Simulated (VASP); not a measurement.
The system is TiSe.

```
CELL_PARAMETERS angstrom
3.29660 0.00000 0.00000
0.00000 3.29660 0.00000
0.00000 0.00000 3.29660
ATOMIC_POSITIONS crystal
Ti 0.00000 0.00000 0.00000
Se 0.50000 0.50000 0.50000
```

The cell was generated, and may not be a known phase.

```yaml
Program: VASP 6.6.1
Task: relaxation of cell and atoms
Functional: PBE
Potentials_or_basis: VASP PAW PBE potentials, release 64 (Ti_sv, Se)
Cutoff: 500 eV
k_mesh: 6 × 6 × 6
Occupations: gaussian, width 0.1 eV
Spin: collinear spin
Starting_moments: "[1.0, 0.0] μB"
```

At the start: pressure -8.1 GPa; volume 17.91 Å³/atom.

**Question.** Where does the relaxation end?

**Answer.** Over 3 steps the energy falls by 39.2 meV/atom and the volume is 16.48 Å³/atom (-8.0 %); space group Pm-3m (No. 221, to 0.1 Å) before and after; moment 0.00 μB per cell.

Step by step:
```
step  energy change (eV)  largest force (eV/Å)  pressure (GPa)  volume (Å³)
   1              0.0000                0.0000           -8.10        35.83
   2             -0.0467                0.0000            6.57        31.33
   3             -0.0784                0.0000           -0.03        32.96
```

Final structure:
```cif
data_structure
_symmetry_space_group_name_H-M 'P 1'
_symmetry_Int_Tables_number 1
_cell_length_a 3.2063
_cell_length_b 3.2063
_cell_length_c 3.2063
_cell_angle_alpha 90.000
_cell_angle_beta 90.000
_cell_angle_gamma 90.000
_cell_volume 32.96
loop_
_atom_site_label
_atom_site_type_symbol
_atom_site_fract_x
_atom_site_fract_y
_atom_site_fract_z
_atom_site_occupancy
Ti1 Ti 0.00000 0.00000 0.00000 1
Se1 Se 0.50000 0.50000 0.50000 1
```

The PBE cell relaxation behind this (2 atoms in its input) took 23 s on one MPI rank of Intel Xeon 8481C. The command was `mpirun -np 1 vasp_std > vasp.out`. The host was shared with other jobs.
